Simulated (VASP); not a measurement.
Input of a VASP 6.6.1 run:

INCAR

```
PREC     = Accurate       # precision mode
ENCUT    = 520            # plane-wave cutoff, eV
EDIFF    = 1E-6           # SCF threshold, eV
ISMEAR   = 0              # smearing method
SIGMA    = 0.015          # smearing width, eV
LREAL    = F              # projectors in reciprocal space
LASPH    = T              # aspherical terms in the spheres
NELM     = 60             # most SCF steps
ALGO     = Normal         # electronic algorithm
ISIF     = 2              # what is computed and relaxed
LWAVE    = F              # write WAVECAR
LCHARG   = F              # write CHGCAR
GGA      = PE             # functional
NBANDS   = 56             # bands
```

File KPOINTS:

```
regular mesh
0
Gamma
  5 8 4
```

File POSCAR:

```
HfO2
1.0
    5.5563950000      0.0000000000      0.0000000000
    0.0000000000      3.3335970000      0.0000000000
    0.0000000000      0.0000000000      6.5049950000
Hf O
4 8
Direct
    0.7486820000      0.7500000000      0.6078710000
    0.2513180000      0.2500000000      0.3921290000
    0.2486820000      0.7500000000      0.8921290000
    0.7513180000      0.2500000000      0.1078710000
    0.6394990000      0.2500000000      0.4234000000
    0.3605010000      0.7500000000      0.5766000000
    0.1394990000      0.2500000000      0.0766000000
    0.8605010000      0.7500000000      0.9234000000
    0.5207940000      0.2500000000      0.8414530000
    0.4792060000      0.7500000000      0.1585470000
    0.0207940000      0.2500000000      0.6585470000
    0.9792060000      0.7500000000      0.3414530000
```

Potentials or basis: VASP PAW PBE potentials, release 64 (Hf_pv, O).

The run is started by

```console
$ cat potpaw_PBE.64/Hf_pv/POTCAR potpaw_PBE.64/O/POTCAR > POTCAR
$ mpirun -np 1 vasp_std > vasp.out
```

What does it give for the pressure?

-0.4 GPa.

What does it give for the largest force?

0.013 eV/Å.

Estimate the band gap on the k mesh.

3.40 eV.

Forces in eV/Å, atoms in the order of the input:
```
Hf   0.006  0.000 -0.012
Hf  -0.006  0.000  0.012
Hf   0.006  0.000  0.012
Hf  -0.006  0.000 -0.012
O   -0.001  0.000  0.002
O    0.001  0.000 -0.002
O   -0.001  0.000 -0.002
O    0.001  0.000  0.002
O   -0.002  0.000  0.011
O    0.002  0.000 -0.011
O   -0.002  0.000 -0.011
O    0.002  0.000  0.011
```

Caveat: spin-orbit coupling is left out, which moves the levels of the heavy elements. A k mesh can miss the band edges.

Timing: the PBE single point behind this (12 atoms in its input) took 4.5 min (wall time) on one MPI rank of Intel Xeon Platinum 8488C (Sapphire Rapids). The host was shared, so the time is rough.
